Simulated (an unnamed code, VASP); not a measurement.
**Two plane-wave programs on ZrS**

Contents of INCAR:

```
PREC     = Accurate       # precision mode
ENCUT    = 600            # plane-wave cutoff, eV
EDIFF    = 1E-6           # SCF threshold, eV
ISMEAR   = -1             # smearing method
SIGMA    = 0.15           # smearing width, eV
LREAL    = F              # projectors in reciprocal space
LASPH    = T              # aspherical terms in the spheres
NELM     = 100            # most SCF steps
ALGO     = Normal         # electronic algorithm
ISIF     = 3              # what is computed and relaxed
LWAVE    = F              # write WAVECAR
LCHARG   = F              # write CHGCAR
GGA      = PS             # functional
IBRION   = 2              # ionic algorithm
NSW      = 80             # ionic steps
EDIFFG   = -0.001         # ionic threshold
```

KPOINTS

```
Automatic mesh
0
Gamma
  14 14 14
```

The input POSCAR:

```
ZrS
1.0
    0.0000000000      2.5830753502      2.5830753502
    2.5830753502      0.0000000000      2.5830753502
    2.5830753502      2.5830753502      0.0000000000
Zr S
1 1
Direct
    0.0000000000      0.0000000000      0.0000000000
    0.5000000000      0.5000000000      0.5000000000
```

Input for the unnamed code:

```yaml
crystal:
  lattice:
    - [0.0, 2.5830753505, 2.5830753505]
    - [2.5830753505, 0.0, 2.5830753505]
    - [2.5830753505, 2.5830753505, 0.0]
  atoms:
    - { symbol: Zr, position: [0.0, 0.0, 0.0] }
    - { symbol: S, position: [0.5, 0.5, 0.5] }
basis:
  ecutwfc: 420
kpoints:
  mp_grid: { grid: [14, 14, 14] }
hamiltonian:
  xc: pbesol
scf:
  occupations: { method: fermi_dirac, width: 0.15 }
output:
  forces: true
  stress: true
  eigenvalues: true
relax:
  adjacent_minimum: "off"
  f_tol: 0.001
  max_steps: 60
  cell: { stress_tol: 0.01 }
```

Alike in both runs: task relaxation of cell and atoms; functional PBEsol; k mesh 14 × 14 × 14; occupations fermi-dirac, width 0.15 eV; no spin polarisation.

```csv
,VASP,unnamed code
version,VASP 6.6.1,unnamed code
potentials or method,"VASP PAW PBE potentials, release 64 (Zr_sv, S), cutoff 600 eV","scalar-relativistic, plane waves, PAW"
valence electrons in the cell,18,18
```

The unnamed code gave:

```
gap on the k mesh at the Fermi level, each at its own relaxed structure (eV) : none
relaxed volume (Å³/atom)                                                     : 17.27
relaxed cell length with the largest relative difference (Å)                 : 3.655
```

Q: Estimate VASP's values.

A: gap on the k mesh at the Fermi level, each at its own relaxed structure (eV): none; relaxed volume (Å³/atom): 17.29; relaxed cell length with the largest relative difference (Å): 3.657.

VASP's potentials were made for PBE, not for PBEsol. A gap of «none» marks a metal or a gap that the smearing closes.

Noted on VASP's run: too few bands were computed for a metal, which touches its energy and stress.

Cost of the runs:

|  | unnamed code | VASP |
| --- | --- | --- |
| wall time | 8.8 s | not given |
| run on | 1 thread | 1 core |
| processor | Arm Neoverse V2 | Intel Xeon Platinum 8259CL (Skylake/Cascade Lake) |
| launch command | `dft run input.yaml --threads 1 --pin off --max-ram 3072MiB --backend cpu --events-out ev --progress --plain --runs-dir out` | `mpirun -np 1 vasp_std > vasp.out` |

Each run was timed once on a host shared with other jobs, which can slow it. The unnamed code's time covers its whole relaxation, of 4 steps. The unnamed code was a development build. These times show the scale of the cost.
